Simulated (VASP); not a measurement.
# Al3BSb4: single point with r2SCAN

Al3BSb4:

```xyz
8
Lattice="6.9916 -2.0942 0.0211 6.9916 2.0942 0.0211 -1.2495 0.0000 7.2244" Properties=species:S:1:pos:R:3 pbc="T T T"
B    -0.0013    0.0000   -0.0209
Al    6.3500    0.0000    3.6408
Al    2.5876    0.0000    5.5119
Al   10.1485    0.0000    1.7367
Sb    7.5362    0.0000    1.1608
Sb   -0.0664    0.0000    5.1906
Sb   10.4688    0.0000    6.8456
Sb    3.7366    0.0000    3.1631
```

```yaml
Program: VASP 6.6.1
Task: single point
Functional: r2SCAN
Potentials_or_basis: VASP PAW PBE potentials, release 64 (B, Al, Sb)
Cutoff: 550 eV
k_mesh: 6 × 6 × 4
Occupations: gaussian, width 0.01 eV
Spin: no spin polarisation
```

```json
{
 "Pressure": "0.2 GPa",
 "Largest force": "0.032 eV/Å",
 "Band gap on the k mesh": "0.35 eV (least direct gap 0.44 eV)"
}
```

Forces on the atoms (eV/Å):
```
B    0.021  0.000  0.024
Al   0.012  0.000 -0.006
Al  -0.010  0.000  0.005
Al  -0.012  0.000 -0.008
Sb   0.001  0.000  0.005
Sb   0.009  0.000 -0.015
Sb  -0.021  0.000 -0.006
Sb  -0.001  0.000  0.000
```

Levels at points of the mesh, in eV from the valence-band top:
```csv
k point,band 14,band 15,band 16,band 17,band 18,band 19
"(0.00, 0.00, 0.00)",-0.31,-0.16,0.00,0.44,1.89,2.12
"(0.50, 0.00, 0.00)",-2.68,-1.92,-1.80,2.26,2.62,2.74
"(0.50, 0.50, 0.00)",-0.71,-0.66,-0.50,0.35,1.21,1.62
"(0.00, 0.00, 0.50)",-1.23,-1.22,-0.87,1.12,2.46,2.56
"(0.50, 0.00, 0.50)",-1.94,-1.34,-1.25,0.97,1.15,1.44
"(0.50, 0.50, 0.50)",-1.71,-0.84,-0.55,0.92,1.92,2.45
```

Wall time 22 min on 1 thread of Oxide Virtual Turin-like Processor (shared host), peak memory 0.61 GiB.

Caveat: semilocal functionals underestimate gaps, and a narrow one can read as zero; the PAW data sets were made with another functional, which shifts forces and pressure a little; spin-orbit coupling is left out, which moves the levels of the heavy elements. A k mesh can miss the band edges.
